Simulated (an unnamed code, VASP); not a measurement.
## One calculation of MoSe, two programs

```xyz
2
Lattice="0.0000 3.1235 3.1235 3.1235 0.0000 3.1235 3.1235 3.1235 0.0000" Properties=species:S:1:pos:R:3 pbc="T T T"
Mo    0.0000    0.0000    0.0000
Se    1.5617    1.5617    1.5617
```

Alike in both runs: task relaxation of cell and atoms; functional PBE; k mesh 12 × 12 × 12; occupations gaussian, width 0.1 eV; no spin polarisation; Hubbard terms Mo d U = 4.38 eV.

```csv
,VASP,unnamed code
version,VASP 6.6.1,unnamed code
potentials or method,"VASP PAW PBE potentials, release 64 (Mo_sv, Se), cutoff 600 eV","scalar-relativistic, plane waves, PAW"
valence electrons in the cell,20,30
```

```tsv
	VASP	unnamed code	unnamed code less VASP
relaxed volume (Å³/atom)	25.25	26.99	+1.743
relaxed cell length with the largest relative difference (Å)	4.149	4.242	+0.0934
```

The programs project onto different local orbitals, so the same U acts differently, and such runs can settle in different states. VASP's potentials hold 20 valence electrons a cell and the unnamed code's 30, so a difference there can come from the potentials and not from the codes.

Noted on VASP's run: the volume moved by over 15 %.

Time and hardware:

- unnamed code: 41 s of wall time on 1 thread of an AMD EPYC 7R43 (Zen 3), started by `dft run input.yaml --threads 1 --pin off --max-ram 2560MiB --backend cpu --events-out ev --progress --plain --runs-dir out`.

Each time is that of a single run on a shared host, so it is rough. The unnamed code's time covers its whole relaxation, of 5 steps. The unnamed code was a development build.
